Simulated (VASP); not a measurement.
# Mn (I4/mmm) in VASP: relaxation of cell and atoms with PBE

Aim: the relaxation of cell and atoms of Mn with PBE.

All numbers are computed with VASP 6.6.1; they aren't measurements. Logs are shortened: lines on timing, memory, paths and dates and some standing lists are left out, and cuts for length are marked.

## Step 1: The cell of the first run

It takes space group I4/mmm (No. 139, tetragonal). The conventional cell has a = 2.673 Å, b = 2.673 Å, c = 6.886 Å, α = 90.00°, β = 90.00°, γ = 90.00°. Mn (site symmetry 4mm) has 9 Mn at 2.13 to 2.67 Å within 2.8 Å.

## Step 2: Relaxation of cell and atoms, PBE

The input, INCAR:

```
  PREC = Accurate
  ENCUT = 600
  EDIFF = 1E-6
  ISMEAR = 0
  SIGMA = 0.1
  LREAL = False
  LASPH = True
  NELM = 100
  ALGO = Fast
  ISIF = 3
  LWAVE = False
  LCHARG = False
  GGA = PE
  IBRION = 2
  NSW = 100
  EDIFFG = -0.01
```

The input, KPOINTS:

```
regular mesh
0
Gamma
  28 28 28
```

The input, POSCAR:

```
Mn
1.0
   -1.3363904645      1.3363904645      3.4430467377
    1.3363904645     -1.3363904645      3.4430467377
    1.3363904645      1.3363904645     -3.4430467377
Mn
2
Direct
    0.1549506814      0.1549506814      0.0000000000
    0.8450493186      0.8450493186      0.0000000000
```

Potentials or basis: VASP PAW PBE potentials, release 64 (Mn_pv).

Launch:

```console
$ cat potpaw_PBE.64/Mn_pv/POTCAR > POTCAR
$ mpirun -np 1 vasp_std > vasp.out
```

OUTCAR:

```text
PREC = Accurate
   ENCUT = 600
   EDIFF = 1E-6
   ISMEAR = 0
   LREAL = False
   LASPH = True
   NELM = 100
   ISIF = 3
   GGA = PE
   IBRION = 2
   NSW = 100
   EDIFFG = -0.01

 ion  position               nearest neighbor table
   1  0.155  0.155  0.000-   2 2.13   2 2.30   2 2.30   2 2.30   2 2.30
   2  0.845  0.845  0.000-   1 2.13   1 2.30   1 2.30   1 2.30   1 2.30

  LATTYP: Found a body centered tetragonal cell.
 ALAT       =     2.6727809290
 C/A-ratio  =     2.5763778096

  Lattice vectors:

 A1 = (  -1.3363904645,   1.3363904645,   3.4430467377)
 A2 = (   1.3363904645,  -1.3363904645,   3.4430467377)
 A3 = (   1.3363904645,   1.3363904645,  -3.4430467377)

Analysis of symmetry for initial positions (statically):
=====================================================================
 Subroutine PRICEL returns:
 Original cell was already a primitive cell.

 Routine SETGRP: Setting up the symmetry group for a
 body centered tetragonal supercell.

 Subroutine GETGRP returns: Found 16 space group operations
 (whereof 16 operations were pure point group operations)
 out of a pool of 16 trial point group operations.

The static configuration has the point symmetry D_4h.

Analysis of symmetry for dynamics (positions and initial velocities):
=====================================================================
 Subroutine PRICEL returns:
 Original cell was already a primitive cell.

 Routine SETGRP: Setting up the symmetry group for a
 body centered tetragonal supercell.

 Subroutine GETGRP returns: Found 16 space group operations
 (whereof 16 operations were pure point group operations)
 out of a pool of 16 trial point group operations.

The dynamic configuration has the point symmetry D_4h.

 Subroutine INISYM returns: Found 16 space group operations
 (whereof 16 operations are pure point group operations),
 and found     1 'primitive' translations

----------------------------------------------------------------------------------------

                                     Primitive cell

  volume of cell :      24.5963

  direct lattice vectors                    reciprocal lattice vectors
    -1.336390464  1.336390464  3.443046738     0.000000000  0.374142149  0.145220219
     1.336390464 -1.336390464  3.443046738     0.374142149  0.000000000  0.145220219
[... 94 lines left out ...]
   TEBEG  =    0.0;   TEEND  =   0.0 temperature during run
   PSTRESS=    0.0 pullay stress
   NELECT =      26.0000    total number of electrons
   NUPDOWN=      -1.0000    fix difference up-down
   EMIN   =  10.00;   EMAX   =-10.00  energy-range for DOS
   EFERMI =   0.00;   METHOD = LEGACY
   ISMEAR =     0;   SIGMA  =   0.10  broadening in eV -4-tet -1-fermi 0-gaus
   EFERMI_NEDOS =   21; number of points for ismear=-14 and -15
   IALGO  =     68    algorithm
   IMIX   =      4    mixing-type and parameters
     AMIX     =   0.40;   BMIX     =  1.00
     AMIX_MAG =   1.60;   BMIX_MAG =  1.00
  volume/ion in A,a.u.               =      12.30        82.99
  Fermi-wavevector in a.u.,A,eV,Ry     =   1.667667  3.151434 37.839354  2.781114
  Thomas-Fermi vector in A             =   2.753649
   LORBIT       =      0    0 simple, 1 ext, 2 COOP (PROOUT), +10 PAW based schemes
   GGA     = PE    functional components
   LHFCALC =     F    Hartree Fock is set to
   AEXX    =    0.0000 exact exchange contribution
   IVDW    =     0    specifies the selected vdW correction
   LEPSILON=     F    determine dielectric tensor
   LRPA    =     F    only Hartree local field effects (RPA)
 conjugate gradient relaxation of ions
 non-spin polarized calculation
 RMM-DIIS sequential band-by-band and
 Gauss-broadening in eV      SIGMA  =   0.10
  energy-cutoff  :      600.00
  volume of cell :       24.60
 maximum number of plane-waves:       850
   NGX = 15   NGY = 15   NGZ = 15

--------------------------------------- Ionic step        1  -------------------------------------------

 number of electron      25.9999995 magnetization

 Free energy of the ion-electron system (eV)
  ---------------------------------------------------
  ext. energy  EPLUGINS =         0.00000000
  ---------------------------------------------------
  free energy    TOTEN  =       -16.82287542 eV

  energy without entropy =      -16.80713115  energy(sigma->0) =      -16.81500328

------------------------ aborting loop because EDIFF is reached ----------------------------------------

  FORCE on cell =-STRESS in cart. coord.  units (eV):
  Direction    XX          YY          ZZ          XY          YZ          ZX
  --------------------------------------------------------------------------------------
  -------------------------------------------------------------------------------------
  Total        0.0284054      0.0284054      0.0725204      0.0000000      0.0000000      0.0000000
  in kB        1.8503007      1.8503007      4.7239018      0.0000000      0.0000000      0.0000000
  external PRESSURE =       2.8081678 kB  Pullay stress =       0.0000000 kB
[... 203 lines left out ...]
--------------------------------------- Ionic step        7  -------------------------------------------

 number of electron      25.9999996 magnetization

 Free energy of the ion-electron system (eV)
  ---------------------------------------------------
  ext. energy  EPLUGINS =         0.00000000
  ---------------------------------------------------
  free energy    TOTEN  =       -16.82292950 eV

  energy without entropy =      -16.80714827  energy(sigma->0) =      -16.81503889

 E-fermi :   8.6658     XC(G=0): -13.0397

 val. band max:        8.6653512609   @ k =  -0.1071   0.2143   0.0357
 cond. band min:       8.6660380100   @ k =  -0.1786   0.3929   0.0357
 fundamental gap:      0.0006867491
 Fermi energy:         8.6658467365

 k-point     1 :       0.0000    0.0000    0.0000
  band No.  band energies     occupation
      1     -39.7870      2.00000
      2     -39.2662      2.00000
      3     -39.2662      2.00000
      4     -38.9456      2.00000
      5     -38.9456      2.00000
      6     -38.6639      2.00000
[... 457 lines left out ...]
      4     -39.0609      2.00000
      5     -38.9949      2.00000
      6     -38.6999      2.00000
[... 9 lines left out ...]
     16       9.8245      0.00000
     17      10.6078      0.00000

 [... further k-points ...]

------------------------ aborting loop because EDIFF is reached ----------------------------------------

  FORCE on cell =-STRESS in cart. coord.  units (eV):
  Direction    XX          YY          ZZ          XY          YZ          ZX
  --------------------------------------------------------------------------------------
  -------------------------------------------------------------------------------------
  Total        0.0161190      0.0161190     -0.0113966      0.0000000      0.0000000      0.0000000
  in kB        1.0499080      1.0499080     -0.7423128      0.0000000      0.0000000      0.0000000
  external PRESSURE =       0.4525011 kB  Pullay stress =       0.0000000 kB
[... 17 lines left out ...]
  FREE ENERGIE OF THE ION-ELECTRON SYSTEM (eV)
  ---------------------------------------------------
  free  energy   TOTEN  =       -16.8229294994 eV

  energy  without entropy=      -16.8071482728  energy(sigma->0) =      -16.81503889

 reached required accuracy - stopping structural energy minimisation
```

OSZICAR:

```text
N       E                     dE             d eps       ncg     rms          rms(c)
DAV:   1     0.259666631275E+03    0.25967E+03   -0.17781E+04 55798   0.230E+03
DAV:   2    -0.857042813616E+01   -0.26824E+03   -0.26511E+03 56251   0.539E+02
[... 51 lines left out ...]
DAV:   1    -0.168234306719E+02   -0.50927E-03   -0.39784E-02 77339   0.525E+00    0.248E-01
RMM:   2    -0.168229415653E+02    0.48911E-03   -0.55633E-03 64514   0.108E+00    0.939E-02
RMM:   3    -0.168229168155E+02    0.24750E-04   -0.13562E-03 57804   0.426E-01    0.260E-02
RMM:   4    -0.168229271433E+02   -0.10328E-04   -0.25386E-04 61730   0.208E-01    0.157E-02
RMM:   5    -0.168229297551E+02   -0.26119E-05   -0.57007E-05 60458   0.752E-02    0.105E-02
RMM:   6    -0.168229294017E+02    0.35337E-06   -0.17584E-05 53121   0.500E-02    0.578E-03
RMM:   7    -0.168229294994E+02   -0.97702E-07   -0.62913E-06 44207   0.283E-02
   7 F= -.16822929E+02 E0= -.16815039E+02  d E =-.332948E-04
```

Run time: 86 min. Hardware: 1 thread of Oxide Virtual Turin-like, shared host; peak memory 0.76 GiB.

What came out:

```yaml
Free_energy: -16.8229 eV
Energy_gained_by_relaxing: 0.0 meV/atom
Ionic_steps: 7
Pressure_after_relaxing: 0.0 GPa
Band_gap_on_the_k_mesh: zero (bands 13 and 14 overlap by 1.78 eV)
```

Final structure:
```xyz
2
Lattice="-1.3350 1.3350 3.4505 1.3350 -1.3350 3.4505 1.3350 1.3350 -3.4505" Properties=species:S:1:pos:R:3 pbc="T T T"
Mn    0.0000    0.0000    1.0673
Mn    0.0000    0.0000    5.8336
```

Levels at points of the mesh, in eV from the Fermi level:
| k point | band 9 | band 10 | band 11 | band 12 | band 13 | band 14 | band 15 | band 16 | band 17 |
| --- | --- | --- | --- | --- | --- | --- | --- | --- | --- |
| (0.00, 0.00, 0.00) | -2.77 | -1.22 | -0.85 | -0.42 | -0.23 | -0.23 | 0.04 | 0.04 | 1.77 |
| (0.50, 0.00, 0.00) | -2.14 | -2.07 | -1.72 | -1.42 | 0.28 | 0.72 | 1.20 | 2.05 | 2.32 |
| (0.50, 0.50, 0.00) | -2.53 | -2.17 | -1.70 | -0.64 | 1.32 | 1.49 | 1.67 | 2.03 | 2.59 |
| (0.50, 0.50, 0.50) | -3.89 | -2.24 | -1.50 | -1.50 | -0.22 | -0.10 | 1.53 | 1.90 | 1.90 |

Caveat: the run has no spin polarisation. Spin polarisation is off, so any magnetic state and its effect on volume and gap are missing.
